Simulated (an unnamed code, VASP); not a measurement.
Ta4N5 in VASP and in the unnamed code

```
CELL_PARAMETERS angstrom
3.10882 0.00000 0.00000
-1.55441 2.69232 0.00000
0.00000 0.00000 25.15336
ATOMIC_POSITIONS crystal
N 0.66667 0.33333 0.30807
N 0.33333 0.66667 0.39708
N 0.00000 0.00000 0.50000
N 0.66667 0.33333 0.60292
N 0.33333 0.66667 0.69193
Ta 0.00000 0.00000 0.34363
Ta 0.66667 0.33333 0.44846
Ta 0.33333 0.66667 0.55154
Ta 0.00000 0.00000 0.65637
```

Alike in both runs: functional r2SCAN; k mesh 12 × 12 × 1; occupations gaussian, width 0.1 eV; no spin polarisation.

The unnamed code relaxed the structure, and its values are those at the end. VASP's run is a single point on that final structure, the one shown.

|  | VASP | unnamed code |
| --- | --- | --- |
| version | VASP 6.6.1 | unnamed code |
| potentials or method | VASP PAW PBE potentials, release 64 (N, Ta_pv) | scalar-relativistic, plane waves, PAW |
| plane-wave cutoff (eV) | 520 | 500 |
| valence electrons in the cell | 69 | 77 |

|  | VASP | unnamed code | unnamed code less VASP |
| --- | --- | --- | --- |
| gap on the k mesh at the Fermi level (eV) | none | none | - |
| rms of the force components (eV/Å) | 0.037 | 0.004 | -0.0331 |

VASP's potentials were made for PBE, not for r2SCAN. A gap of «none» marks a metal or a gap that the smearing closes. VASP's potentials hold 69 valence electrons a cell and the unnamed code's 77, so a difference there can come from the potentials and not from the codes. The unnamed code's warnings: xc potential rough in thin density.

Neither program's run includes spin-orbit coupling.

Cost of the runs:

|  | VASP | unnamed code |
| --- | --- | --- |
| wall time | not given | 7.5 min |
| run on | 1 core | 1 thread |
| processor | virtual AMD Turin | Intel Xeon Platinum 8175M (Skylake/Cascade Lake) |
| launch command | `mpirun -np 1 vasp_std > vasp.out` | `dft run input.yaml --threads 1 --pin off --max-ram 2560MiB --backend cpu --events-out ev --progress --plain --runs-dir out` |

Each time is that of a single run on a shared host, so it is rough. The unnamed code's time covers its whole relaxation, of 8 steps. The unnamed code was a development build.
